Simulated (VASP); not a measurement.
## InSe2: single point with PBEsol

The system is InSe2.

```
In Se
1.0
     3.83262    0.00000    0.00000
     0.00000    3.83262    0.00000
     0.00000    0.00000    9.33914
In Se
2 4
Direct
  0.06907 0.50000 0.70513
  0.56907 0.00000 0.29487
  0.05613 0.50000 0.36700
  0.55613 0.00000 0.63300
  0.84345 0.00000 0.99615
  0.34345 0.50000 0.00385
```

This cell differs from its parent crystal: atoms displaced along several vibrational modes.

```json
{
 "Program": "VASP 6.6.1",
 "Task": "single point",
 "Functional": "PBEsol",
 "Potentials or basis": "VASP PAW PBE potentials, release 64 (In_d, Se)",
 "Cutoff": "500 eV",
 "k mesh": "10 × 10 × 4",
 "Occupations": "gaussian, width 0.15 eV",
 "Spin": "no spin polarisation",
 "Dipole correction": "no",
 "Further INCAR settings": "ALGO = Normal; EDIFF = 1e-06; NBANDS = 34"
}
```

```
Pressure               : 0.7 GPa
Largest force          : 0.517 eV/Å
Band gap on the k mesh : zero (bands 25 and 26 overlap by 2.02 eV)
```

Forces on the atoms (eV/Å):
```
In   0.037  0.000  0.040
In   0.037  0.000 -0.040
Se   0.146  0.000 -0.046
Se   0.146  0.000  0.046
Se  -0.183  0.000  0.483
Se  -0.183  0.000 -0.483
```

Stress tensor (GPa, compression positive):
```
0.19 0.00 0.00
0.00 1.58 0.00
0.00 0.00 0.38
```

Levels at points of the mesh, in eV from the Fermi level:
```
           k point  band 23  band 24  band 25  band 26  band 27  band 28
(0.00, 0.00, 0.00)    -1.88    -1.84     0.20     0.76     2.92     2.93
(0.50, 0.00, 0.00)    -1.47    -1.47    -1.04    -1.04     1.98     1.98
(0.00, 0.50, 0.00)    -1.49    -1.49    -1.03    -1.03     1.94     1.94
(0.50, 0.50, 0.00)    -1.70    -1.70    -1.10    -1.10     2.83     2.83
(0.00, 0.00, 0.50)    -1.75    -0.94    -0.18     0.87     2.00     2.92
(0.50, 0.00, 0.50)    -1.05    -1.05    -1.00    -1.00     1.30     1.30
(0.00, 0.50, 0.50)    -1.09    -1.09    -0.91    -0.91     1.26     1.26
(0.50, 0.50, 0.50)    -2.70    -2.70    -0.64    -0.64     3.27     3.27
```

Run time: 11 min on 1 thread of Oxide Virtual Turin-like Processor (shared host), peak memory 0.45 GiB.

Caveat: the cell differs from its parent crystal (atoms displaced along several vibrational modes); the PAW data sets were made with another functional, which shifts forces and pressure a little; spin-orbit coupling is left out, which moves the levels of the heavy elements.
